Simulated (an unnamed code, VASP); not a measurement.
# One calculation of AlN, two programs

```
Al N
1.0
     3.10424    0.00000    0.00000
    -1.55212    2.68835    0.00000
     0.00000    0.00000   24.60000
Al N
1 1
Direct
  0.33333 0.66667 0.33333
  0.66667 0.33333 0.33333
```

Alike in both runs: task single point; functional PBE; k mesh 12 × 12 × 1; no spin polarisation.

```csv
,VASP,unnamed code
version,VASP 6.6.1,unnamed code
potentials or method,"VASP PAW PBE potentials, release 64 (Al, N)","plane waves, PAW"
plane-wave cutoff (eV),520,420
occupations,"gaussian, width 0.01 eV",fixed
valence electrons in the cell,8,8
```

```tsv
	VASP	unnamed code	unnamed code less VASP
gap on the k mesh at the Fermi level (eV)	2.97	2.97	0.000
```

Run times:

|  | VASP | unnamed code |
| --- | --- | --- |
| wall time | not given | 2.7 s |
| run on | 1 core | 2 threads |
| processor | Intel Xeon 8259CL | Arm Neoverse V1 |
| launch command | `mpirun -np 1 vasp_std > vasp.out` | `dft run input.yaml --threads 2 --pin off --max-ram 2764MiB --backend cpu --events-out ev --progress --plain --runs-dir out` |

Each time is that of a single run on a shared host, so it is rough. A time includes anything else that the run computed. The unnamed code was a development build. These times show the scale of the cost.
